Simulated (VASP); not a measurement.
Input of a VASP 6.6.1 run:

Contents of INCAR:

```
  ALGO = Normal
  EDIFF = 1E-6
  ENCUT = 500
  GGA = PS
  GGA_COMPAT = False
  ISIF = 2
  ISMEAR = -1
  LASPH = True
  LCHARG = False
  LREAL = False
  LWAVE = False
  NBANDS = 19
  NELM = 120
  PREC = Accurate
  SIGMA = 0.05
```

Contents of KPOINTS:

```
k-points
0
Gamma
  13 13 6
```

POSCAR

```
Cd
1.0
    2.9588769815      0.0000000000      0.0000000000
   -1.4794384908      2.5624626327      0.0000000000
    0.0000000000      0.0000000000      5.5799465150
Cd
2
Direct
    0.3333333333      0.6666666667      0.2500000000
    0.6666666667      0.3333333333      0.7500000000
```

Potentials or basis: VASP PAW PBE potentials, release 64 (Cd).

Run with:

```bash
$ cat potpaw_PBE.64/Cd/POTCAR > POTCAR
$ mpirun -np 1 vasp_std > vasp.out
```

(1) Estimate the band gap on the k mesh.

(2) Estimate the pressure.

## Answers

(1) zero (bands 12 and 13 overlap by 4.11 eV).

(2) -0.1 GPa.

Caveat: the PAW data sets were made with another functional, which shifts forces and pressure a little.

Time and hardware: the PBEsol single point behind this (2 atoms in its input) needed 65 s on one MPI rank of Intel Xeon (Emerald Rapids). The host was shared, so the time is rough.
